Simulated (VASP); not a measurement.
Wanted: the native input for a VASP 6.6.1 run.

```
Task                   : single point
Functional             : PBE
Potentials or basis    : VASP PAW PBE potentials, release 64 (Sn_d, Se)
Cutoff                 : 500 eV
k mesh                 : 12 × 12 × 4
Occupations            : gaussian, width 0.02 eV
Spin                   : non-collinear spin, zero start, spin-orbit coupling
Starting moments       : [[0, 0, 0], [0, 0, 0], [0, 0, 0]] μB
Dipole correction      : no
Further INCAR settings : ALGO = Normal; EDIFF = 1e-06; NBANDS = 39
```

The structure of SnSe2 lies in POSCAR:

```
SnSe2
1.0
    3.9491057596      0.0000000000      0.0000000000
   -1.9745528798      3.4200259101      0.0000000000
    0.0000000000      0.0000000000      6.8874478149
Sn Se
1 2
Direct
    0.0000000000      0.0000000000      0.0000000000
    0.6666666667      0.3333333333      0.7712614523
    0.3333333333      0.6666666667      0.2287385477
```

One way to write it, as run:

INCAR

```
ALGO     = Normal         # electronic algorithm
EDIFF    = 1E-6           # SCF threshold, eV
ENCUT    = 500            # plane-wave cutoff, eV
GGA      = PE             # functional
GGA_COMPAT= False        
ISIF     = 2              # what is computed and relaxed
ISMEAR   = 0              # smearing method
LASPH    = True           # aspherical terms in the spheres
LCHARG   = False          # write CHGCAR
LNONCOLLINEAR= True           # non-collinear magnetism
LORBIT   = 11             # projections on sites
LORBMOM  = True         
LREAL    = False          # projectors in reciprocal space
LSORBIT  = True           # spin-orbit coupling
LWAVE    = False          # write WAVECAR
MAGMOM   = 0 0 0 0 0 0 0 0 0 # initial moments
NBANDS   = 39             # bands
NELM     = 200            # most SCF steps
PREC     = Accurate       # precision mode
SIGMA    = 0.02           # smearing width, eV
```

KPOINTS

```
k-points
0
Gamma
  12 12 4
```

Potentials or basis: VASP PAW PBE potentials, release 64 (Sn_d, Se).

Run with:

```bash
$ cat potpaw_PBE.64/Sn_d/POTCAR potpaw_PBE.64/Se/POTCAR > POTCAR
$ mpirun -np 1 vasp_ncl > vasp.out
```

Results of the run:

* Pressure: -1.3 GPa
* Largest force: 0.027 eV/Å
* Net moment: 0.00 μB per cell
* Valence electrons inside the program's atomic spheres: Sn 12.10; Se 3.79

Caveat: this functional lacks dispersion, which binds layers or chains, so the pressure and a relaxed spacing across them are unreliable.

It took 8.8 min on 1 thread of Intel Xeon 8259CL, on a shared host, peak memory 0.6 GiB.
